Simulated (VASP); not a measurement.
Set up this calculation in VASP 6.6.1, as the native input.

* Task: single point
* Functional: PBE
* Potentials or basis: VASP PAW PBE potentials, release 64 (Al, O, N)
* Cutoff: 520 eV
* k mesh: 1 × 1 × 1, shifted
* Occupations: gaussian, width 0.01 eV
* Spin: collinear spin
* Fixed moment: 2 μB
* Dipole correction: no
* Further INCAR settings: LREAL = Auto; ALGO = Normal; EDIFF = 1e-07; NBANDS = 88

The structure of Al15N15O (a cell with a defect) lies in POSCAR:

```
Al15N15O
1.0
    6.2595139102      0.0000000601      0.0000000000
   -3.1297570100      5.4208980298      0.0000000000
    0.0000000000      0.0000000000     10.0348065900
Al O N
15 1 15
Direct
    0.3339123795      0.1683018025      0.2517760681
    0.3369962463      0.1662624925      0.7511146112
    0.1673217804      0.3356418593      1.0004185739
    0.3394946221      0.6696261860      0.2519266031
    0.1714819036      0.8354260705      0.4981343096
    0.3385648692      0.6758112882      0.7479443652
    0.1674906643      0.8345954502      1.0013803480
    0.8319788318      0.1623902215      0.2511249460
    0.6666813861      0.3312279981      0.4981366181
    0.8279957865      0.1650328994      0.7479241860
    0.6678430960      0.3355040973      1.0012595438
    0.8356523273      0.6668119480      0.2488670953
    0.6723335759      0.8280449870      0.5026429229
    0.8362514021      0.6673505895      0.7499191331
    0.6692843362      0.8336600688      0.9985635055
    0.3421019599      0.1605606561      0.4355078944
    0.1686986783      0.3329767961      0.1919601994
    0.3333924827      0.1690216681      0.9410079291
    0.1691380412      0.3353294900      0.7131641158
    0.3604773803      0.7074748613      0.4355281913
    0.1705840326      0.8346176374      0.1902835406
    0.3338025482      0.6706717128      0.9394790556
    0.1701864340      0.8372068043      0.6875606985
    0.7918554252      0.1394290798      0.4347417453
    0.6675407753      0.3320620738      0.1900639439
    0.8320667495      0.1694248868      0.9393481078
    0.6663166272      0.3331140239      0.6874519800
    0.8374463252      0.6648825438      0.4391098873
    0.6712807745      0.8302606496      0.1859020815
    0.8350366376      0.6680176348      0.9388764105
    0.6713684472      0.8323485134      0.6923063341
```

The input as run:

INCAR

```
SYSTEM = Al15N15O
PREC     = Accurate       ! precision mode
ENCUT    = 520            ! plane-wave cutoff, eV
EDIFF    = 1E-7           ! SCF threshold, eV
ISMEAR   = 0              ! smearing method
SIGMA    = 0.01           ! smearing width, eV
LREAL    = Auto         
LASPH    = .True.         ! aspherical terms in the spheres
NELM     = 150            ! most SCF steps
ALGO     = Normal         ! electronic algorithm
ISIF     = 2              ! what is computed and relaxed
LWAVE    = .False.        ! write WAVECAR
LCHARG   = .False.        ! write CHGCAR
ISPIN    = 2              ! spin polarisation
MAGMOM   = 0 0 0 0 0 0 0 0 0 0 0 0 0 0 0 0.03 0.03 0.05 0.55 0.33 0.01 0.06 0 0.36 0.01 0.06 0 0.01 0 0 0.01 ! initial moments
LORBIT   = 11             ! projections on sites
NUPDOWN  = 2.0            ! fixed moment
GGA      = PE             ! functional
NBANDS   = 88             ! bands
```

KPOINTS

```
Automatic mesh
0
Gamma
  1 1 1
  0.25 0.25 0.25
```

Potentials or basis: VASP PAW PBE potentials, release 64 (Al, O, N).

Command:

```sh
$ cat potpaw_PBE.64/Al/POTCAR potpaw_PBE.64/O/POTCAR potpaw_PBE.64/N/POTCAR > POTCAR
$ mpirun -np 1 vasp_std > vasp.out
```

Results of the run:

| Property | Result |
| --- | --- |
| Pressure | 0.4 GPa |
| Largest force | 0.349 eV/Å |
| Net moment | 2.00 μB per cell |
| Site moments | Al +0.00, -0.01, -0.00 (each value once); O +0.03; N +0.01, +0.04, +0.47, +0.34, +0.00, +0.35 (each value once) μB |
| Valence electrons inside the program's atomic spheres | Al 0.79, 0.82, 0.81, 0.84, 0.80 (each value once); O 5.11; N 3.83, 3.73, 3.78, 3.84, 3.85, 3.77, 3.86 (each value once) |

Caveat: the k points lie up to 0.58 Å⁻¹ apart; the total moment is fixed, so each spin has its own Fermi level and the state may be an excited one.

Wall time 27 min on 1 thread of Intel Xeon 8259CL, with other jobs on the host, peak memory 0.7 GiB.
